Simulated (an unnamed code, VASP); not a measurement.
# Two plane-wave programs on Ca3Ni

```
Ca Ni
1.0
     4.86428    0.00000    0.00000
     0.00000    4.86428    0.00000
     0.00000    0.00000    4.86428
Ca Ni
3 1
Cartesian
  0.0000 2.4321 2.4321
  2.4321 0.0000 2.4321
  2.4321 2.4321 0.0000
  0.0000 0.0000 0.0000
```

Alike in both runs: functional PBE; k mesh 10 × 10 × 10; occupations gaussian, width 0.1 eV; no spin polarisation.

The unnamed code relaxed the structure, and its values are those at the end. VASP's run is a single point on that final structure, the one shown.

|  | VASP | unnamed code |
| --- | --- | --- |
| version | VASP 6.6.1 | unnamed code |
| potentials or method | VASP PAW PBE potentials, release 64 (Ca_sv, Ni) | scalar-relativistic, plane waves, PAW |
| plane-wave cutoff (eV) | 520 | 420 |
| valence electrons in the cell | 40 | 48 |

|  | VASP | unnamed code | unnamed code less VASP |
| --- | --- | --- | --- |
| gap on the k mesh at the Fermi level (eV) | none | none | - |
| pressure (GPa) | 0.1 | 0.0 | -0.09 |

A gap of «none» marks a metal or a gap that the smearing closes. The functional is the same, so the differences come from potentials, cutoffs and numerics. VASP's potentials hold 40 valence electrons a cell and the unnamed code's 48, so a difference there can come from the potentials and not from the codes.

Time and hardware:

- unnamed code: 36 s of wall time on 1 thread of an Intel Xeon Platinum 8259CL (Skylake/Cascade Lake), started by `dft run input.yaml --threads 1 --pin off --max-ram 2560MiB --backend cpu --events-out ev --progress --plain --runs-dir out`.

Each run was timed once on a shared host, so it is rough. The unnamed code's time covers its whole relaxation, of 2 steps. The unnamed code was a development build.
